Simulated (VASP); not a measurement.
Zn2Cu:

```
Zn Cu
1.0
    -1.59042    1.59042    3.90150
     1.59042   -1.59042    3.90150
     1.59042    1.59042   -3.90150
Zn Cu
2 1
Direct
  0.66500 0.66500 0.00000
  0.33500 0.33500 0.00000
  0.00000 0.00000 0.00000
```

```yaml
Program: VASP 6.6.1
Task: relaxation of cell and atoms
Functional: PBE
Potentials_or_basis: VASP PAW PBE potentials, release 64 (Zn, Cu)
Cutoff: 600 eV
k_mesh: 8 × 8 × 8
Occupations: gaussian, width 0.1 eV
Spin: no spin polarisation
```

At the start: pressure 5.4 GPa; volume 13.16 Å³/atom.

**Question.** How do energy, volume and symmetry change on relaxing?

**Answer.** Over 19 steps the energy falls by 46.9 meV/atom and the volume is 13.58 Å³/atom (+3.2 %); space group I4/mmm (No. 139, to 0.05 Å).

The path:
| step | energy change (eV) | largest force (eV/Å) | pressure (GPa) | volume (Å³) |
| --- | --- | --- | --- | --- |
| 1 | 0.0000 | 0.1318 | 5.41 | 39.47 |
| 2 | -0.0417 | 0.1149 | -1.49 | 42.06 |
| 3 | -0.0432 | 0.1161 | -0.50 | 41.63 |
| 4 | -0.0476 | 0.0783 | -0.37 | 41.48 |
| 5 | -0.0602 | 0.0483 | 0.13 | 41.03 |
| 6 | -0.0805 | 0.3437 | 2.42 | 40.09 |
| 7 | -0.0817 | 0.3508 | 2.35 | 40.08 |
| 8 | -0.0851 | 0.3687 | 2.34 | 40.07 |
| 9 | -0.0923 | 0.4001 | 2.65 | 40.05 |
| 10 | -0.0985 | 0.4922 | 3.06 | 39.97 |
| 11 | -0.0648 | 0.7185 | 4.71 | 39.70 |
| 12 | -0.0977 | 0.5407 | 3.39 | 39.92 |
| 13 | -0.1089 | 0.4867 | 2.36 | 40.25 |
| 14 | -0.1210 | 0.3793 | 0.19 | 41.02 |
| 15 | -0.1212 | 0.3638 | -0.09 | 41.14 |
| 16 | -0.1252 | 0.3269 | -0.11 | 41.10 |
| 17 | -0.1345 | 0.2139 | -0.04 | 40.97 |
| 18 | -0.1404 | 0.0239 | 0.23 | 40.70 |
| 19 | -0.1406 | 0.0172 | 0.10 | 40.75 |

Final structure:
```
Zn Cu
1.0
    -1.49981    1.49981    4.52869
     1.49981   -1.49981    4.52869
     1.49981    1.49981   -4.52869
Zn Cu
2 1
Cartesian
  0.0000 0.0000 5.9772
  0.0000 0.0000 3.0802
  0.0000 0.0000 0.0000
```

Timing: the PBE cell relaxation behind this (3 atoms in its input) took 8.6 min of wall time on one MPI rank of Intel Xeon Platinum 8559C (Emerald Rapids). The command was `mpirun -np 1 vasp_std > vasp.out`. The host was shared with other jobs, which can slow a run.
